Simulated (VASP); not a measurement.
# MnCu (R-3m) in VASP: notebook

Aim: see how the results for MnCu move with the level of theory and the settings. Levels: PBE, r2SCAN. Tasks: single point.

All numbers are computed with VASP 6.6.1; they aren't measurements. Logs are shortened: lines on timing, memory, paths and dates and some standing lists are left out, and cuts for length are marked.

**1. The cell of the first run**

Symmetry: R-3m, No. 166, trigonal system. Conventional cell: a = 2.468 Å, b = 2.468 Å, c = 12.886 Å, α = 90.00°, β = 90.00°, γ = 120.00°. Within 3.3 Å of Mn (site symmetry -3m) lie 6 Mn at 2.47 Å and 6 Cu at 2.58 Å. Cu (site symmetry -3m) has 6 Cu at 2.47 Å and 6 Mn at 2.58 Å within 3.3 Å.

**2. Single point, PBE**

File INCAR:

```
SYSTEM = MnCu
PREC = Accurate
ENCUT = 520
EDIFF = 1E-7
ISMEAR = 0
SIGMA = 0.1
LREAL = .FALSE.
LASPH = .TRUE.
NELM = 60
ALGO = Fast
ISIF = 2
LWAVE = .FALSE.
LCHARG = .FALSE.
GGA = PE
NBANDS = 19
```

File KPOINTS:

```
regular mesh
0
G
  18 18 18
  0 0 0
```

File POSCAR:

```
MnCu
1.0
   -1.8983880320     -1.8983880320     -3.6431919859
   -1.8983880320     -3.6431919859     -1.8983880320
   -3.6431919859     -1.8983880320     -1.8983880320
Mn Cu
1 1
Direct
    1.0000000000      0.0000000000      1.0000000000
    0.5000000000      0.5000000000      0.5000000000
```

Potentials or basis: VASP PAW PBE potentials, release 64 (Mn_pv, Cu).

On the command line:

```console
$ cat potpaw_PBE.64/Mn_pv/POTCAR potpaw_PBE.64/Cu/POTCAR > POTCAR
$ mpirun -np 1 vasp_std > vasp.out
```

OUTCAR:

```text
SYSTEM = MnCu
   PREC = Accurate
   ENCUT = 520
   EDIFF = 1E-7
   ISMEAR = 0
   LREAL = .FALSE.
   LASPH = .TRUE.
   NELM = 60
   ISIF = 2
   GGA = PE

 ion  position               nearest neighbor table
   1  0.000  0.000  0.000-   2 2.58   2 2.58   2 2.58   2 2.58   2 2.58   2 2.58
   2  0.500  0.500  0.500-   1 2.58   1 2.58   1 2.58   1 2.58   1 2.58   1 2.58

  LATTYP: Found a trigonal (rhomboedric) cell.
 ALAT       =     4.5255499209
 COS(alpha) =     0.8513549150

  Lattice vectors:

 A1 = (  -1.8983880320,  -1.8983880320,  -3.6431919859)
 A2 = (  -1.8983880320,  -3.6431919859,  -1.8983880320)
 A3 = (  -3.6431919859,  -1.8983880320,  -1.8983880320)

Analysis of symmetry for initial positions (statically):
=====================================================================
 Subroutine PRICEL returns:
 Original cell was already a primitive cell.

 Routine SETGRP: Setting up the symmetry group for a
 trigonal (rhombohedral) supercell.

 Subroutine GETGRP returns: Found 12 space group operations
 (whereof 12 operations were pure point group operations)
 out of a pool of 12 trial point group operations.

The static configuration has the point symmetry D_3d.

Analysis of symmetry for dynamics (positions and initial velocities):
=====================================================================
 Subroutine PRICEL returns:
 Original cell was already a primitive cell.

 Routine SETGRP: Setting up the symmetry group for a
 trigonal (rhombohedral) supercell.

 Subroutine GETGRP returns: Found 12 space group operations
 (whereof 12 operations were pure point group operations)
 out of a pool of 12 trial point group operations.

The dynamic configuration has the point symmetry D_3d.

 Subroutine INISYM returns: Found 12 space group operations
 (whereof 12 operations are pure point group operations),
 and found     1 'primitive' translations

----------------------------------------------------------------------------------------

                                     Primitive cell

  volume of cell :      22.6498

  direct lattice vectors                    reciprocal lattice vectors
    -1.898388032 -1.898388032 -3.643191986     0.146240371  0.146240371 -0.426889921
    -1.898388032 -3.643191986 -1.898388032     0.146240371 -0.426889921  0.146240371
    -3.643191986 -1.898388032 -1.898388032    -0.426889921  0.146240371  0.146240371

  length of vectors
[... 81 lines left out ...]
   NELM   =     60;   NELMIN=  2; NELMDL= -5     # of ELM steps
   EDIFF  = 0.1E-06   stopping-criterion for ELM
   LREAL  =      F    real-space projection
   EDIFFG = 0.1E-05   stopping-criterion for IOM
   NSW    =      0    number of steps for IOM
   IBRION =     -1    ionic relax: 0-MD 1-quasi-New 2-CG
   NFREE  =      0    steps in history (QN), initial steepest desc. (CG)
   ISIF   =      2    stress and relaxation
   ISYM   =      2    0-nonsym 1-usesym 2-fastsym
   POTIM  = 0.5000    time-step for ionic-motion
   TEBEG  =    0.0;   TEEND  =   0.0 temperature during run
   PSTRESS=    0.0 pullay stress
   NELECT =      24.0000    total number of electrons
   NUPDOWN=      -1.0000    fix difference up-down
   EMIN   =  10.00;   EMAX   =-10.00  energy-range for DOS
   EFERMI =   0.00;   METHOD = LEGACY
   ISMEAR =     0;   SIGMA  =   0.10  broadening in eV -4-tet -1-fermi 0-gaus
   EFERMI_NEDOS =   21; number of points for ismear=-14 and -15
   IALGO  =     68    algorithm
   IMIX   =      4    mixing-type and parameters
     AMIX     =   0.40;   BMIX     =  1.00
     AMIX_MAG =   1.60;   BMIX_MAG =  1.00
  volume/ion in A,a.u.               =      11.32        76.42
  Fermi-wavevector in a.u.,A,eV,Ry     =   1.669003  3.153958 37.899997  2.785571
  Thomas-Fermi vector in A             =   2.754752
   LORBIT       =      0    0 simple, 1 ext, 2 COOP (PROOUT), +10 PAW based schemes
   GGA     = PE    functional components
   LHFCALC =     F    Hartree Fock is set to
   AEXX    =    0.0000 exact exchange contribution
   IVDW    =     0    specifies the selected vdW correction
   LEPSILON=     F    determine dielectric tensor
   LRPA    =     F    only Hartree local field effects (RPA)
 non-spin polarized calculation
 RMM-DIIS sequential band-by-band and
 Gauss-broadening in eV      SIGMA  =   0.10
  energy-cutoff  :      520.00
  volume of cell :       22.65
 maximum number of plane-waves:       630
 NGX is ok and might be reduce to    36
   NGX = 17   NGY = 17   NGZ = 17

 number of electron      23.9999998 magnetization

 Free energy of the ion-electron system (eV)
  ---------------------------------------------------
  ext. energy  EPLUGINS =         0.00000000
  ---------------------------------------------------
  free energy    TOTEN  =       -12.10580041 eV

  energy without entropy =      -12.09391841  energy(sigma->0) =      -12.09985941

 E-fermi :   8.9865     XC(G=0): -13.3475

 val. band max:        8.9846854399   @ k =  -0.3333   0.2778   0.1111
 cond. band min:       8.9868510828   @ k =  -0.2222   0.3333   0.1111
 fundamental gap:      0.0021656429
 Fermi energy:         8.9864937798

 k-point     1 :       0.0000    0.0000    0.0000
  band No.  band energies     occupation
      1     -39.1500      2.00000
      2     -38.6682      2.00000
      3     -38.6682      2.00000
      4      -0.0516      2.00000
      5       3.9229      2.00000
      6       5.8188      2.00000
[... 505 lines left out ...]
      6       5.2374      2.00000
[... 11 lines left out ...]
     18      25.8957      0.00000
     19      27.2126      0.00000

 [... further k-points ...]

------------------------ aborting loop because EDIFF is reached ----------------------------------------

  FORCE on cell =-STRESS in cart. coord.  units (eV):
  Direction    XX          YY          ZZ          XY          YZ          ZX
  --------------------------------------------------------------------------------------
  -------------------------------------------------------------------------------------
  Total        0.0401051      0.0401051      0.0401051      0.0189452      0.0189452      0.0189452
  in kB        2.8369149      2.8369149      2.8369149      1.3401288      1.3401288      1.3401288
  external PRESSURE =       2.8369149 kB  Pullay stress =       0.0000000 kB

 VOLUME and BASIS-vectors are now :
 -----------------------------------------------------------------------------
  energy-cutoff  :      520.00
  volume of cell :       22.65
      direct lattice vectors                 reciprocal lattice vectors
    -1.898388032 -1.898388032 -3.643191986     0.146240371  0.146240371 -0.426889921
    -1.898388032 -3.643191986 -1.898388032     0.146240371 -0.426889921  0.146240371
    -3.643191986 -1.898388032 -1.898388032    -0.426889921  0.146240371  0.146240371

 POSITION                                       TOTAL-FORCE (eV/Angst)
 -----------------------------------------------------------------------------------
      0.00000      0.00000      0.00000        -0.000000     -0.000000      0.000000
     -3.71998     -3.71998     -3.71998         0.000000      0.000000     -0.000000
 -----------------------------------------------------------------------------------
    total drift:                               -0.000000      0.000000     -0.000000

  FREE ENERGIE OF THE ION-ELECTRON SYSTEM (eV)
  ---------------------------------------------------
  free  energy   TOTEN  =       -12.1058004147 eV

  energy  without entropy=      -12.0939184092  energy(sigma->0) =      -12.09985941
```

OSZICAR:

```text
N       E                     dE             d eps       ncg     rms          rms(c)
DAV:   1     0.165512517399E+03    0.16551E+03   -0.13231E+04 24520   0.199E+03
DAV:   2    -0.909185158632E+01   -0.17460E+03   -0.16862E+03 22115   0.369E+02
DAV:   3    -0.148828262158E+02   -0.57910E+01   -0.57241E+01 24560   0.839E+01
DAV:   4    -0.149802402985E+02   -0.97414E-01   -0.97377E-01 24854   0.995E+00
DAV:   5    -0.149838800002E+02   -0.36397E-02   -0.36396E-02 29109   0.201E+00    0.152E+01
RMM:   6    -0.138350356125E+02    0.11488E+01   -0.17539E+01 25348   0.614E+01    0.961E+00
RMM:   7    -0.127032918654E+02    0.11317E+01   -0.44526E+00 24543   0.325E+01    0.101E+01
RMM:   8    -0.122005578684E+02    0.50273E+00   -0.22954E-01 25931   0.604E+00    0.239E+00
RMM:   9    -0.121117514704E+02    0.88806E-01   -0.70330E-02 27052   0.439E+00    0.593E-01
RMM:  10    -0.121061941198E+02    0.55574E-02   -0.13254E-02 27165   0.102E+00    0.219E-01
RMM:  11    -0.121057529530E+02    0.44117E-03   -0.26473E-03 27899   0.714E-01    0.518E-02
RMM:  12    -0.121058029531E+02   -0.50000E-04   -0.70068E-04 30165   0.266E-01    0.337E-02
RMM:  13    -0.121058041979E+02   -0.12448E-05   -0.19206E-04 30217   0.161E-01    0.340E-02
RMM:  14    -0.121058021975E+02    0.20004E-05   -0.68715E-05 29049   0.111E-01    0.227E-02
RMM:  15    -0.121058020860E+02    0.11152E-06   -0.31374E-05 33124   0.434E-02    0.141E-02
RMM:  16    -0.121058008978E+02    0.11882E-05   -0.35416E-06 31014   0.171E-02    0.717E-03
RMM:  17    -0.121058003964E+02    0.50134E-06   -0.13967E-06 27839   0.156E-02    0.175E-03
RMM:  18    -0.121058004147E+02   -0.18221E-07   -0.42897E-07 23771   0.568E-03
   1 F= -.12105800E+02 E0= -.12099859E+02  d E =-.118820E-01
```

Run time: 6.4 min. Hardware: 1 thread of Intel Xeon 6975P-C (Granite Rapids), shared host; peak memory 0.43 GiB.

Results:

```yaml
Free_energy: -12.1058 eV
Pressure: 0.3 GPa
Band_gap_on_the_k_mesh: zero (bands 12 and 13 overlap by 1.27 eV)
```

Caveat: the run has no spin polarisation.

**3. Single point, PBE**

This run uses another cell than the first one, of 12.20 Å³/atom.

File INCAR:

```
PREC = Accurate
ENCUT = 520
EDIFF = 1E-7
ISMEAR = 0
SIGMA = 0.1
LREAL = False
LASPH = True
NELM = 80
ALGO = Fast
ISIF = 2
LWAVE = False
LCHARG = True
GGA = PE
LELF = True
LVHAR = True
NBANDS = 19
```

File KPOINTS:

```
Automatic mesh
0
Gamma
  18 18 18
```

File POSCAR:

```
MnCu
1.0
   -1.8852375568     -1.8852375568     -3.6930058161
   -1.8852375568     -3.6930058161     -1.8852375568
   -3.6930058161     -1.8852375568     -1.8852375568
Mn Cu
1 1
Direct
    0.0000000000      0.0000000000      0.0000000000
    0.5000000000      0.5000000000      0.5000000000
```

Potentials or basis: VASP PAW PBE potentials, release 64 (Mn_pv, Cu).

On the command line:

```console
$ cat potpaw_PBE.64/Mn_pv/POTCAR potpaw_PBE.64/Cu/POTCAR > POTCAR
$ mpirun -np 1 vasp_std > vasp.out
```

Wall time 6.1 min (1 thread of Intel Xeon 6975P-C (Granite Rapids), shared host); peak memory 0.43 GiB.

Results (log left out):

* Free energy: -12.0169 eV
* Pressure: -12.7 GPa
* Band gap on the k mesh: zero (bands 12 and 13 overlap by 1.13 eV)

Stress tensor (GPa, compression positive):
```
-12.69   3.13   3.13
  3.13 -12.69   3.13
  3.13   3.13 -12.69
```

Levels at points of the mesh, in eV from the Fermi level:
```csv
k point,band 8,band 9,band 10,band 11,band 12,band 13,band 14,band 15,band 16,band 17
"(0.00, 0.00, 0.00)",-2.36,-2.36,-2.22,-0.65,-0.52,-0.52,0.75,0.75,5.34,20.32
"(0.50, 0.00, 0.00)",-2.69,-2.48,-1.64,-1.29,0.11,1.59,1.65,3.22,7.18,8.84
"(0.50, 0.50, 0.00)",-2.18,-1.64,-0.84,-0.28,0.47,0.57,1.65,2.34,5.58,9.18
"(0.50, 0.50, 0.50)",-2.90,-2.23,-2.23,-1.75,-0.65,-0.65,0.62,0.62,12.20,13.40
```

Caveat: the cell stands under tension; the run has no spin polarisation. Spin polarisation is off, so any magnetic state and its effect on volume and gap are missing.

**4. Single point, r2SCAN**

This run uses another cell than the first one, of 12.20 Å³/atom.

POSCAR is that of step 3.

File INCAR.step1:

```
PREC = Accurate
ENCUT = 520
ISMEAR = 0
SIGMA = 0.1
LREAL = False
LASPH = True
NELM = 100
NBANDS = 19
GGA = PE
ALGO = Normal
EDIFF = 1E-4
LWAVE = True
LCHARG = False
```

File INCAR.step2:

```
PREC = Accurate
ENCUT = 520
EDIFF = 1E-6
ISMEAR = 0
SIGMA = 0.1
LREAL = False
LASPH = True
NELM = 100
ALGO = Normal
ISIF = 2
LWAVE = False
LCHARG = True
METAGGA = R2SCAN
LMIXTAU = True
LELF = True
LVHAR = True
NBANDS = 19
ISTART = 1
```

File KPOINTS:

```
regular mesh
0
Gamma
  18 18 18
```

Potentials or basis: VASP PAW PBE potentials, release 64 (Mn_pv, Cu).

On the command line:

```console
$ cat potpaw_PBE.64/Mn_pv/POTCAR potpaw_PBE.64/Cu/POTCAR > POTCAR
$ cp INCAR.step1 INCAR
$ mpirun -np 1 vasp_std > vasp.out
$ cp INCAR.step2 INCAR
$ mpirun -np 1 vasp_std > vasp.out
```

OUTCAR:

```text
PREC = Accurate
   ENCUT = 520
   EDIFF = 1E-6
   ISMEAR = 0
   LREAL = False
   LASPH = True
   NELM = 100
   ISIF = 2
   METAGGA = R2SCAN
   ISTART = 1

 ion  position               nearest neighbor table
   1  0.000  0.000  0.000-   2 2.61   2 2.61   2 2.61   2 2.61   2 2.61   2 2.61
   2  0.500  0.500  0.500-   1 2.61   1 2.61   1 2.61   1 2.61   1 2.61   1 2.61

  LATTYP: Found a trigonal (rhomboedric) cell.
 ALAT       =     4.5548362483
 COS(alpha) =     0.8424784498

  Lattice vectors:

 A1 = (  -1.8852375568,  -1.8852375568,  -3.6930058161)
 A2 = (  -1.8852375568,  -3.6930058161,  -1.8852375568)
 A3 = (  -3.6930058161,  -1.8852375568,  -1.8852375568)

Analysis of symmetry for initial positions (statically):
=====================================================================
 Subroutine PRICEL returns:
 Original cell was already a primitive cell.

 Routine SETGRP: Setting up the symmetry group for a
 trigonal (rhombohedral) supercell.

 Subroutine GETGRP returns: Found 12 space group operations
 (whereof 12 operations were pure point group operations)
 out of a pool of 12 trial point group operations.

The static configuration has the point symmetry D_3d.

Analysis of symmetry for dynamics (positions and initial velocities):
=====================================================================
 Subroutine PRICEL returns:
 Original cell was already a primitive cell.

 Routine SETGRP: Setting up the symmetry group for a
 trigonal (rhombohedral) supercell.

 Subroutine GETGRP returns: Found 12 space group operations
 (whereof 12 operations were pure point group operations)
 out of a pool of 12 trial point group operations.

The dynamic configuration has the point symmetry D_3d.

 Subroutine INISYM returns: Found 12 space group operations
 (whereof 12 operations are pure point group operations),
 and found     1 'primitive' translations

----------------------------------------------------------------------------------------

                                     Primitive cell
[... 110 lines left out ...]
     AMIX     =   0.40;   BMIX     =  1.00
     AMIX_MAG =   1.60;   BMIX_MAG =  1.00
  volume/ion in A,a.u.               =      12.20        82.30
  Fermi-wavevector in a.u.,A,eV,Ry     =   1.628307  3.077054 36.074261  2.651383
  Thomas-Fermi vector in A             =   2.720959
   LORBIT       =      0    0 simple, 1 ext, 2 COOP (PROOUT), +10 PAW based schemes
   METAGGA = R2SCAN    functional components
   LHFCALC =     F    Hartree Fock is set to
   AEXX    =    0.0000 exact exchange contribution
   IVDW    =     0    specifies the selected vdW correction
   LEPSILON=     F    determine dielectric tensor
   LRPA    =     F    only Hartree local field effects (RPA)
 non-spin polarized calculation
 Gauss-broadening in eV      SIGMA  =   0.10
  energy-cutoff  :      520.00
  volume of cell :       24.39
 maximum number of plane-waves:       671
 NGX is ok and might be reduce to    36
   NGX = 17   NGY = 17   NGZ = 17

 number of electron      23.9999995 magnetization

 Free energy of the ion-electron system (eV)
  ---------------------------------------------------
  ext. energy  EPLUGINS =         0.00000000
  ---------------------------------------------------
  free energy    TOTEN  =       -24.36753518 eV

  energy without entropy =      -24.35747190  energy(sigma->0) =      -24.36250354

 E-fermi :   7.8583     XC(G=0): -14.0715

 val. band max:        7.8531072597   @ k =  -0.4444   0.2778   0.0556
 cond. band min:       7.8638907974   @ k =  -0.3889   0.5000   0.3889
 fundamental gap:      0.0107835377
 Fermi energy:         7.8582974579

 k-point     1 :       0.0000    0.0000    0.0000
  band No.  band energies     occupation
      1     -42.0043      2.00000
      2     -41.6442      2.00000
      3     -41.6442      2.00000
      4      -1.0756      2.00000
      5       3.0208      2.00000
      6       4.8471      2.00000
[... 505 lines left out ...]
      6       4.3210      2.00000
[... 11 lines left out ...]
     18      24.3767      0.00000
     19      25.6027      0.00000

 [... further k-points ...]

------------------------ aborting loop because EDIFF is reached ----------------------------------------

  FORCE on cell =-STRESS in cart. coord.  units (eV):
  Direction    XX          YY          ZZ          XY          YZ          ZX
  --------------------------------------------------------------------------------------
  -------------------------------------------------------------------------------------
  Total       -2.8503877     -2.8503877     -2.8503877      0.5698332      0.5698332      0.5698332
  in kB     -187.2352321   -187.2352321   -187.2352321     37.4309955     37.4309955     37.4309955
  external PRESSURE =    -187.2352321 kB  Pullay stress =       0.0000000 kB

 VOLUME and BASIS-vectors are now :
 -----------------------------------------------------------------------------
  energy-cutoff  :      520.00
  volume of cell :       24.39
      direct lattice vectors                 reciprocal lattice vectors
    -1.885237557 -1.885237557 -3.693005816     0.139727503  0.139727503 -0.413440744
    -1.885237557 -3.693005816 -1.885237557     0.139727503 -0.413440744  0.139727503
    -3.693005816 -1.885237557 -1.885237557    -0.413440744  0.139727503  0.139727503

 POSITION                                       TOTAL-FORCE (eV/Angst)
 -----------------------------------------------------------------------------------
      0.00000      0.00000      0.00000         0.000000      0.000000      0.000000
     -3.73174     -3.73174     -3.73174        -0.000000     -0.000000     -0.000000
 -----------------------------------------------------------------------------------
    total drift:                               -0.000000      0.000000     -0.000000

  FREE ENERGIE OF THE ION-ELECTRON SYSTEM (eV)
  ---------------------------------------------------
  free  energy   TOTEN  =       -24.3675351833 eV

  energy  without entropy=      -24.3574719039  energy(sigma->0) =      -24.36250354
```

OUTCAR.step1:

```text
PREC = Accurate
   ENCUT = 520
   ISMEAR = 0
   LREAL = False
   LASPH = True
[... 751 lines left out ...]
      0.00000      0.00000      0.00000         0.000000     -0.000000     -0.000000
     -3.73174     -3.73174     -3.73174        -0.000000      0.000000      0.000000
 -----------------------------------------------------------------------------------
    total drift:                               -0.000000      0.000000     -0.000000

  FREE ENERGIE OF THE ION-ELECTRON SYSTEM (eV)
  ---------------------------------------------------
  free  energy   TOTEN  =       -12.0168781154 eV

  energy  without entropy=      -12.0036759416  energy(sigma->0) =      -12.01027703
```

Run time: 21 min. Hardware: 1 thread of Intel Xeon 6975P-C (Granite Rapids), shared host; peak memory 0.44 GiB.

What came out:

- Free energy: -24.3675 eV
- Pressure: -18.7 GPa
- Band gap on the k mesh: zero (bands 12 and 13 overlap by 1.29 eV)

Caveat: the cell stands under tension; the PAW data sets were made with another functional, which shifts forces and pressure a little; the run has no spin polarisation. Spin polarisation is off, so any magnetic state and its effect on volume and gap are missing.

**5. Overview**

```tsv
level	cell	gap on the mesh (eV)	pressure (GPa)
PBE	a = 4.526 Å, angles 31.6°, 2 atoms	none	0.3
PBE	a = 4.555 Å, angles 32.6°, 2 atoms	none	-12.7
r2SCAN	a = 4.555 Å, angles 32.6°, 2 atoms	none	-18.7
```

Alike in all rows: task single point; potentials or basis VASP PAW PBE potentials, release 64 (Mn_pv, Cu); no spin polarisation; k mesh 18 × 18 × 18; cutoff (eV) 520; smearing gaussian 0.1 eV.

Caveats: the run has no spin polarisation; the cell stands under tension (at least some runs); the PAW data sets were made with another functional, which shifts forces and pressure a little (at least some runs).

Total energies depend on the potentials used, so only differences within one code and one set of settings carry meaning.
